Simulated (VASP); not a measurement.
# Si (Fd-3m) in VASP: notebook, part 3 of 3

VASP 6.6.1. The steps go on from the part before.

### Step 5. Single point, PBE

Input file INCAR:

```
SYSTEM = Si
  ALGO = Normal
  EDIFF = 1E-6
  ENCUT = 500
  GGA = PE
  GGA_COMPAT = .False.
  ISIF = 2
  ISMEAR = 0
  LASPH = .True.
  LCHARG = .False.
  LREAL = Auto
  LWAVE = .False.
  NBANDS = 86
  NELM = 120
  PREC = Accurate
  SIGMA = 0.01
```

Input file KPOINTS:

```
Automatic mesh
0
Gamma
  1 1 1
  0.25 0.25 0.25
```

Input file POSCAR:

```
Si
1.0
   -5.4700139500      5.4700139500      5.4700139500
    5.4700139500     -5.4700139500      5.4700139500
    5.4700139500      5.4700139500     -5.4700139500
Si
32
Direct
    0.0000000000      0.0000000000      0.2500000000
    0.0000000000      0.2500000000      0.0000000000
    0.0000000000      0.5000000000      0.7500000000
    0.0000000000      0.7500000000      0.5000000000
    0.2500000000      0.0000000000      0.0000000000
    0.2500000000      0.2500000000      0.7500000000
    0.2500000000      0.5000000000      0.5000000000
    0.2500000000      0.7500000000      0.2500000000
    0.5000000000      0.0000000000      0.7500000000
    0.5000000000      0.2500000000      0.5000000000
    0.5000000000      0.5000000000      0.2500000000
    0.5000000000      0.7500000000      0.0000000000
    0.7500000000      0.0000000000      0.5000000000
    0.7500000000      0.2500000000      0.2500000000
    0.7500000000      0.5000000000      0.0000000000
    0.7500000000      0.7500000000      0.7500000000
    0.0000000000      0.0000000000      0.5000000000
    0.0000000000      0.2500000000      0.2500000000
    0.0000000000      0.5000000000      0.0000000000
    0.0000000000      0.7500000000      0.7500000000
    0.2500000000      0.0000000000      0.2500000000
    0.2500000000      0.2500000000      0.0000000000
    0.2500000000      0.5000000000      0.7500000000
    0.2500000000      0.7500000000      0.5000000000
    0.5000000000      0.0000000000      0.0000000000
    0.5000000000      0.2500000000      0.7500000000
    0.5000000000      0.5000000000      0.5000000000
    0.5000000000      0.7500000000      0.2500000000
    0.7500000000      0.0000000000      0.7500000000
    0.7500000000      0.2500000000      0.5000000000
    0.7500000000      0.5000000000      0.2500000000
    0.7500000000      0.7500000000      0.0000000000
```

Potentials or basis: VASP PAW PBE potentials, release 64 (Si).

Started as:

```bash
$ cat potpaw_PBE.64/Si/POTCAR > POTCAR
$ mpirun -np 1 vasp_std > vasp.out
```

OUTCAR:

```text
SYSTEM = Si
   EDIFF = 1E-6
   ENCUT = 500
   GGA = PE
   ISIF = 2
   ISMEAR = 0
   LASPH = .True.
   LREAL = Auto
   NELM = 120
   PREC = Accurate

 ion  position               nearest neighbor table
   1  0.000  0.000  0.250-  17 2.37  18 2.37  21 2.37  32 2.37
   2  0.000  0.250  0.000-  18 2.37  19 2.37  22 2.37  29 2.37
   3  0.000  0.500  0.750-  19 2.37  20 2.37  23 2.37  30 2.37
   4  0.000  0.750  0.500-  17 2.37  20 2.37  24 2.37  31 2.37
   5  0.250  0.000  0.000-  20 2.37  21 2.37  22 2.37  25 2.37
   6  0.250  0.250  0.750-  17 2.37  22 2.37  23 2.37  26 2.37
[... 24 lines left out ...]
  31  0.750  0.500  0.250-   4 2.37  11 2.37  14 2.37  15 2.37
  32  0.750  0.750  0.000-   1 2.37  12 2.37  15 2.37  16 2.37

  LATTYP: Found a body centered cubic cell.
 ALAT       =    10.9400279000

  Lattice vectors:

 A1 = (  -5.4700139500,   5.4700139500,   5.4700139500)
 A2 = (   5.4700139500,  -5.4700139500,   5.4700139500)
 A3 = (   5.4700139500,   5.4700139500,  -5.4700139500)

Analysis of symmetry for initial positions (statically):
[... 178 lines left out ...]

 k-point     1 :       0.2500    0.2500    0.2500
  band No.  band energies     occupation
      1      -5.3866      2.00000
      2      -5.3866      2.00000
      3      -5.3866      2.00000
      4      -5.3866      2.00000
      5      -3.5073      2.00000
      6      -3.5073      2.00000
[... 68 lines left out ...]
     75       7.1755      0.00000
     76       7.1755      0.00000
 [bands above 76 left out]

------------------------ aborting loop because EDIFF is reached ----------------------------------------

  FORCE on cell =-STRESS in cart. coord.  units (eV):
  Direction    XX          YY          ZZ          XY          YZ          ZX
  --------------------------------------------------------------------------------------
  -------------------------------------------------------------------------------------
  Total        1.2004551      1.2004551      1.2004551      0.0000000      0.0000000      0.0000000
  in kB        2.9378608      2.9378608      2.9378608      0.0000000      0.0000000      0.0000000
  external PRESSURE =       2.9378608 kB  Pullay stress =       0.0000000 kB

 VOLUME and BASIS-vectors are now :
 -----------------------------------------------------------------------------
  energy-cutoff  :      500.00
  volume of cell :      654.67
      direct lattice vectors                 reciprocal lattice vectors
    -5.470013950  5.470013950  5.470013950     0.000000000  0.091407445  0.091407445
     5.470013950 -5.470013950  5.470013950     0.091407445  0.000000000  0.091407445
     5.470013950  5.470013950 -5.470013950     0.091407445  0.091407445  0.000000000

 POSITION                                       TOTAL-FORCE (eV/Angst)
 -----------------------------------------------------------------------------------
      1.36750      1.36750     -1.36750         0.000000      0.000000      0.000000
      1.36750     -1.36750      1.36750         0.000000      0.000000     -0.000000
      6.83752      1.36750     -1.36750         0.000000      0.000000      0.000000
      6.83752     -1.36750      1.36750         0.000000     -0.000000     -0.000000
     -1.36750      1.36750      1.36750         0.000000     -0.000000      0.000000
      4.10251      4.10251     -1.36750         0.000000      0.000000     -0.000000
[... 24 lines left out ...]
      0.00000      2.73501      5.47001        -0.000000     -0.000000      0.000000
      0.00000      0.00000      8.20502        -0.000000      0.000000      0.000000
 -----------------------------------------------------------------------------------
    total drift:                               -0.000000      0.000000     -0.000000

  FREE ENERGIE OF THE ION-ELECTRON SYSTEM (eV)
  ---------------------------------------------------
  free  energy   TOTEN  =      -171.0439198275 eV

  energy  without entropy=     -171.0439198275  energy(sigma->0) =     -171.04391983
```

Run time: 1.7 min. Hardware: 1 thread of Intel Xeon 8481C, shared host; peak memory 0.64 GiB.

Results:

```yaml
Free_energy: -171.0439 eV
Pressure: 0.3 GPa
Band_gap_on_the_k_mesh: 2.28 eV
```

Caveat: the k points lie up to 0.81 Å⁻¹ apart; a shifted mesh leaves out Γ, where band edges can lie.

### Step 6. Overview

```csv
level,potentials or basis,cell,k mesh,smearing,gap on the mesh (eV),pressure (GPa)
PBE,"VASP PAW PBE potentials, release 64 (Si)","a = 3.868 Å, angles 60.0°, 2 atoms, atomic positions A",9 × 9 × 9,gaussian 0.01 eV,0.62,-0.1
PBE,"VASP PAW PBE potentials, release 64 (Si)","a = 3.868 Å, angles 60.0°, 2 atoms, atomic positions A",9 × 9 × 9,fermi-dirac 0.01 eV,0.62,-0.1
LDA,"VASP PAW LDA potentials, release 64 (Si)","a = 3.868 Å, angles 60.0°, 2 atoms, atomic positions A",9 × 9 × 9,fermi-dirac 0.01 eV,0.52,-3.3
PBE,"VASP PAW PBE potentials, release 64 (Si)","a = 9.474 Å, angles 109.5°, 32 atoms, atomic positions B","1 × 1 × 1, shifted",gaussian 0.01 eV,2.28,0.3
```

Alike in all rows: task single point; no spin polarisation; cutoff (eV) 500.

Caveats: some runs use coarse meshes; an odd mesh through Γ misses points on the zone boundary, where band edges can lie (at least some runs); the cell stands under tension (at least some runs); a shifted mesh leaves out Γ, where band edges can lie (at least some runs).

Total energies depend on the potentials used, so only differences within one code and one set of settings carry meaning.
